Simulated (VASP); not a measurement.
# YMn2 (Fd-3m) in VASP: notebook, part 2 of 2

VASP 6.6.1. Earlier steps stand in the parts before.

**3. Relaxation of cell and atoms, PBE**

This run uses another cell than the first one, of 19.41 Å³/atom.

INCAR

```
SYSTEM = YMn2
  PREC = Accurate
  ENCUT = 600
  EDIFF = 1E-6
  ISMEAR = -1
  SIGMA = 0.1
  LREAL = .False.
  LASPH = .True.
  NELM = 60
  ALGO = Normal
  ISIF = 3
  LWAVE = .False.
  LCHARG = .False.
  GGA = PE
  IBRION = 2
  NSW = 60
  EDIFFG = -0.01
```

KPOINTS

```
regular mesh
0
Gamma
  4 4 4
  0 0 0
```

POSCAR

```
YMn2
1.0
    0.0000000000      3.8762610000      3.8762610000
    3.8762610000      0.0000000000      3.8762610000
    3.8762610000      3.8762610000      0.0000000000
Mn Y
4 2
Direct
    0.6250000000      0.6250000000      0.6250000000
    0.1250000000      0.6250000000      0.6250000000
    0.6250000000      0.6250000000      0.1250000000
    0.6250000000      0.1250000000      0.6250000000
    0.0000000000      0.0000000000      0.0000000000
    0.2500000000      0.2500000000      0.2500000000
```

Potentials or basis: VASP PAW PBE potentials, release 64 (Mn_pv, Y_sv).

Launch:

```
> cat potpaw_PBE.64/Mn_pv/POTCAR potpaw_PBE.64/Y_sv/POTCAR > POTCAR
> mpirun -np 1 vasp_std > vasp.out
```

OUTCAR:

```text
SYSTEM = YMn2
   PREC = Accurate
   ENCUT = 600
   EDIFF = 1E-6
   ISMEAR = -1
   LREAL = .False.
   LASPH = .True.
   NELM = 60
   ISIF = 3
   GGA = PE
   IBRION = 2
   NSW = 60
   EDIFFG = -0.01

 ion  position               nearest neighbor table
   1  0.625  0.625  0.625-   2 2.74   3 2.74   4 2.74   3 2.74   4 2.74   2 2.74   6 3.21   5 3.21
                             6 3.21   5 3.21   6 3.21   5 3.21
   2  0.125  0.625  0.625-   1 2.74   3 2.74   4 2.74   1 2.74   3 2.74   4 2.74   5 3.21   6 3.21
                             5 3.21   5 3.21   6 3.21   6 3.21
   3  0.625  0.625  0.125-   1 2.74   1 2.74   2 2.74   4 2.74   4 2.74   2 2.74   6 3.21   5 3.21
                             6 3.21   5 3.21   6 3.21   5 3.21
   4  0.625  0.125  0.625-   1 2.74   3 2.74   1 2.74   2 2.74   3 2.74   2 2.74   5 3.21   6 3.21
                             5 3.21   6 3.21   6 3.21   5 3.21
   5  0.000  0.000  0.000-   1 3.21   3 3.21   4 3.21   1 3.21   2 3.21   3 3.21   1 3.21   2 3.21
                             4 3.21   2 3.21   3 3.21   4 3.21   6 3.36   6 3.36   6 3.36   6 3.36
   6  0.250  0.250  0.250-   2 3.21   3 3.21   4 3.21   1 3.21   2 3.21   4 3.21   1 3.21   2 3.21
                             3 3.21   1 3.21   3 3.21   4 3.21   5 3.36   5 3.36   5 3.36   5 3.36

  LATTYP: Found a face centered cubic cell.
 ALAT       =     7.7525220000

  Lattice vectors:

 A1 = (   0.0000000000,   3.8762610000,   3.8762610000)
 A2 = (   3.8762610000,   0.0000000000,   3.8762610000)
 A3 = (   3.8762610000,   3.8762610000,   0.0000000000)

Analysis of symmetry for initial positions (statically):
=====================================================================
 Subroutine PRICEL returns:
 Original cell was already a primitive cell.

 Routine SETGRP: Setting up the symmetry group for a
 face centered cubic supercell.

 Subroutine GETGRP returns: Found 48 space group operations
 (whereof 24 operations were pure point group operations)
 out of a pool of 48 trial point group operations.

The static configuration has the point symmetry T_d .
 The point group associated with its full space group is O_h .

Analysis of symmetry for dynamics (positions and initial velocities):
=====================================================================
 Subroutine PRICEL returns:
 Original cell was already a primitive cell.

 Routine SETGRP: Setting up the symmetry group for a
 face centered cubic supercell.

 Subroutine GETGRP returns: Found 48 space group operations
 (whereof 24 operations were pure point group operations)
 out of a pool of 48 trial point group operations.

The dynamic configuration has the point symmetry T_d .
 The point group associated with its full space group is O_h .

 Subroutine INISYM returns: Found 48 space group operations
 (whereof 24 operations are pure point group operations),
 and found     1 'primitive' translations

----------------------------------------------------------------------------------------

                                     Primitive cell

  volume of cell :     116.4847

  direct lattice vectors                    reciprocal lattice vectors
     0.000000000  3.876261000  3.876261000    -0.128990282  0.128990282  0.128990282
     3.876261000  0.000000000  3.876261000     0.128990282 -0.128990282  0.128990282
     3.876261000  3.876261000  0.000000000     0.128990282  0.128990282 -0.128990282

  length of vectors
     5.481860877  5.481860877  5.481860877     0.223417722  0.223417722  0.223417722

  position of ions in fractional coordinates (direct lattice)
     0.625000000  0.625000000  0.625000000
     0.125000000  0.625000000  0.625000000
     0.625000000  0.625000000  0.125000000
     0.625000000  0.125000000  0.625000000
     0.000000000  0.000000000  0.000000000
[... 33 lines left out ...]
 ===========================================

 Found      8 irreducible k-points:

 Following reciprocal coordinates:
            Coordinates               Weight
  0.000000  0.000000  0.000000      1.000000
  0.250000  0.000000  0.000000      8.000000
  0.500000  0.000000  0.000000      4.000000
  0.250000  0.250000  0.000000      6.000000
  0.500000  0.250000  0.000000     24.000000
 -0.250000  0.250000  0.000000     12.000000
  0.500000  0.500000  0.000000      3.000000
 -0.250000  0.500000  0.250000      6.000000
   k-points           NKPTS =      8   k-points in BZ     NKDIM =      8   number of bands    NBANDS=     44
   number of dos      NEDOS =    301   number of ions     NIONS =      6
   total plane-waves  NPLWV = 110592
   dimension x,y,z NGX =    48 NGY =   48 NGZ =   48
   dimension x,y,z NGXF=    96 NGYF=   96 NGZF=   96
   ions per type =               4   2
   NGX,Y,Z   is equivalent  to a cutoff of  14.56, 14.56, 14.56 a.u.
   NGXF,Y,Z  is equivalent  to a cutoff of  29.11, 29.11, 29.11 a.u.
 SYSTEM =  YMn2
   PREC   = accura    normal or accurate (medium, high low for compatibility)
   ISTART =      0    job   : 0-new  1-cont  2-samecut
   ICHARG =      2    charge: 1-file 2-atom 10-const
   ISPIN  =      1    spin polarized calculation?
   LNONCOLLINEAR =      F non collinear calculations
   LSORBIT =      F    spin-orbit coupling
   LASPH  =      T    aspherical Exc in radial PAW
   ENCUT  =  600.0 eV  44.10 Ry    6.64 a.u.  10.95 10.95 10.95*2*pi/ulx,y,z
   NELM   =     60;   NELMIN=  2; NELMDL= -5     # of ELM steps
   EDIFF  = 0.1E-05   stopping-criterion for ELM
   LREAL  =      F    real-space projection
   EDIFFG = -.1E-01   stopping-criterion for IOM
   NSW    =     60    number of steps for IOM
   IBRION =      2    ionic relax: 0-MD 1-quasi-New 2-CG
   NFREE  =      1    steps in history (QN), initial steepest desc. (CG)
   ISIF   =      3    stress and relaxation
   ISYM   =      2    0-nonsym 1-usesym 2-fastsym
   POTIM  = 0.5000    time-step for ionic-motion
   TEBEG  =    0.0;   TEEND  =   0.0 temperature during run
   PSTRESS=    0.0 pullay stress
   NELECT =      74.0000    total number of electrons
   NUPDOWN=      -1.0000    fix difference up-down
   EMIN   =  10.00;   EMAX   =-10.00  energy-range for DOS
   EFERMI =   0.00;   METHOD = LEGACY
   ISMEAR =    -1;   SIGMA  =   0.10  broadening in eV -4-tet -1-fermi 0-gaus
   EFERMI_NEDOS =   21; number of points for ismear=-14 and -15
   IALGO  =     38    algorithm
   IMIX   =      4    mixing-type and parameters
     AMIX     =   0.40;   BMIX     =  1.00
     AMIX_MAG =   1.60;   BMIX_MAG =  1.00
  volume/ion in A,a.u.               =      19.41       131.01
  Fermi-wavevector in a.u.,A,eV,Ry     =   1.407329  2.659467 26.947369  1.980576
  Thomas-Fermi vector in A             =   2.529599
   LORBIT       =      0    0 simple, 1 ext, 2 COOP (PROOUT), +10 PAW based schemes
   GGA     = PE    functional components
   LHFCALC =     F    Hartree Fock is set to
   AEXX    =    0.0000 exact exchange contribution
   IVDW    =     0    specifies the selected vdW correction
   LEPSILON=     F    determine dielectric tensor
   LRPA    =     F    only Hartree local field effects (RPA)
 conjugate gradient relaxation of ions
 non-spin polarized calculation
  energy-cutoff  :      600.00
  volume of cell :      116.48
 maximum number of plane-waves:      3897
 NGX is ok and might be reduce to    48
   NGX = 21   NGY = 21   NGZ = 21

--------------------------------------- Ionic step        1  -------------------------------------------

 number of electron      73.9999988 magnetization

 Free energy of the ion-electron system (eV)
  ---------------------------------------------------
  ext. energy  EPLUGINS =         0.00000000
  ---------------------------------------------------
  free energy    TOTEN  =       -46.46481984 eV

  energy without entropy =      -46.06654526  energy(sigma->0) =      -46.26568255

------------------------ aborting loop because EDIFF is reached ----------------------------------------

  FORCE on cell =-STRESS in cart. coord.  units (eV):
  Direction    XX          YY          ZZ          XY          YZ          ZX
  --------------------------------------------------------------------------------------
  -------------------------------------------------------------------------------------
  Total      -13.7940162    -13.7940162    -13.7940162      0.0000000      0.0000000      0.0000000
  in kB     -189.7283736   -189.7283736   -189.7283736      0.0000000      0.0000000      0.0000000
  external PRESSURE =    -189.7283736 kB  Pullay stress =       0.0000000 kB
[... 147 lines left out ...]
--------------------------------------- Ionic step        5  -------------------------------------------

 number of electron      74.0000011 magnetization

 Free energy of the ion-electron system (eV)
  ---------------------------------------------------
  ext. energy  EPLUGINS =         0.00000000
  ---------------------------------------------------
  free energy    TOTEN  =       -48.05007510 eV

  energy without entropy =      -47.71546536  energy(sigma->0) =      -47.88277023

 E-fermi :   6.7589     XC(G=0): -12.1701

 val. band max:        6.7307338144   @ k =   0.5000   0.2500   0.0000
 cond. band min:       6.7975903930   @ k =  -0.2500   0.5000   0.2500
 fundamental gap:      0.0668565786
 Fermi energy:         6.7588699864

 k-point     1 :       0.0000    0.0000    0.0000
  band No.  band energies     occupation
      1     -41.3959      2.00000
      2     -41.1008      2.00000
      3     -41.1008      2.00000
      4     -41.1008      2.00000
      5     -40.9805      2.00000
      6     -40.9805      2.00000
[... 398 lines left out ...]
  FREE ENERGIE OF THE ION-ELECTRON SYSTEM (eV)
  ---------------------------------------------------
  free  energy   TOTEN  =       -48.0500751001 eV

  energy  without entropy=      -47.7154653632  energy(sigma->0) =      -47.88277023

 reached required accuracy - stopping structural energy minimisation
```

It took 9.1 min on 1 thread of Intel Xeon Platinum 8259CL at 2.50GHz (Skylake/Cascade Lake), shared host; peak memory 0.38 GiB.

Results:

```
Free energy                           : -48.0501 eV
Relaxed volume                        : 15.71 Å³/atom
Relaxed cell                          : a = 5.108 Å, b = 5.108 Å, c = 5.108 Å, α = 60.00°, β = 60.00°, γ = 60.00°
Space group after relaxing (to 0.1 Å) : Fd-3m (No. 227)
Energy gained by relaxing             : 264.2 meV/atom
Ionic steps                           : 5
Pressure after relaxing               : -0.1 GPa
Band gap on the k mesh                : zero (bands 37 and 38 overlap by 1.11 eV)
```

Step by step:
```
step  energy change (eV)  largest force (eV/Å)  pressure (GPa)  volume (Å³)
   1              0.0000                0.0000          -18.97       116.48
   2             -0.7022                0.0000           25.80        81.87
   3             -1.5848                0.0000           -0.50        94.50
   4             -1.5852                0.0000            0.13        94.10
   5             -1.5853                0.0000           -0.09        94.25
```

Final structure:
```yaml
crystal:
  lattice:
    - [0.00000, 3.61206, 3.61206]
    - [3.61206, 0.00000, 3.61206]
    - [3.61206, 3.61206, 0.00000]
  atoms:
    - { symbol: Mn, position: [0.62500, 0.62500, 0.62500] }
    - { symbol: Mn, position: [0.12500, 0.62500, 0.62500] }
    - { symbol: Mn, position: [0.62500, 0.62500, 0.12500] }
    - { symbol: Mn, position: [0.62500, 0.12500, 0.62500] }
    - { symbol: Y, position: [0.00000, 0.00000, 0.00000] }
    - { symbol: Y, position: [0.25000, 0.25000, 0.25000] }
```

Caveat: the volume moved by over 15 % at a fixed basis, so the end points are rough; the run has no spin polarisation. Spin polarisation is off, so any magnetic state and its effect on volume and gap are missing.
